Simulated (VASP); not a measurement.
Set up this calculation in VASP 6.6.1, as the native input.

| Quantity | Value |
| --- | --- |
| Task | single point |
| Functional | PBE |
| Potentials or basis | VASP PAW PBE potentials, release 64 (Sc_sv, Te) |
| Cutoff | 520 eV |
| k mesh | 8 × 8 × 8 |
| Occupations | gaussian, width 0.05 eV |
| Spin | no spin polarisation |
| Dipole correction | no |
| Further INCAR settings | ALGO = Normal; EDIFF = 1e-06; NBANDS = 18 |

The structure of ScTe2 lies in POSCAR:

```
ScTe2
1.0
    0.0000000000      3.5627719815      3.5627719815
    3.5627719815      0.0000000000      3.5627719815
    3.5627719815      3.5627719815      0.0000000000
Sc Te
1 2
Direct
    0.0000000000      0.0000000000      0.0000000000
    0.2500000000      0.2500000000      0.2500000000
    0.7612272130      0.7387727870      0.7612272130
```

This cell differs from its parent crystal: atom 3 (Te) moved 0.08 Å along y.

These files were run (other wordings do the same):

INCAR

```
SYSTEM = ScTe2
PREC     = Accurate       ! precision mode
ENCUT    = 520            ! plane-wave cutoff, eV
EDIFF    = 1E-6           ! SCF threshold, eV
ISMEAR   = 0              ! smearing method
SIGMA    = 0.05           ! smearing width, eV
LREAL    = .FALSE.        ! projectors in reciprocal space
LASPH    = .TRUE.         ! aspherical terms in the spheres
NELM     = 100            ! most SCF steps
ALGO     = Normal         ! electronic algorithm
ISIF     = 2              ! what is computed and relaxed
LWAVE    = .FALSE.        ! write WAVECAR
LCHARG   = .FALSE.        ! write CHGCAR
GGA      = PE             ! functional
NBANDS   = 18             ! bands
```

KPOINTS

```
regular mesh
0
G
  8 8 8
  0 0 0
```

Potentials or basis: VASP PAW PBE potentials, release 64 (Sc_sv, Te).

Launch:

```console
$ cat potpaw_PBE.64/Sc_sv/POTCAR potpaw_PBE.64/Te/POTCAR > POTCAR
$ mpirun -np 1 vasp_std > vasp.out
```

It gave:

| Quantity | Value |
| --- | --- |
| Pressure | 0.1 GPa |
| Largest force | 0.247 eV/Å |

Caveat: the cell differs from its parent crystal (atom 3 (Te) moved 0.08 Å along y).

Run time: 69 s on 1 thread of Intel(R) Xeon(R) 6975P-C (Granite Rapids) (shared host), peak memory 0.34 GiB.
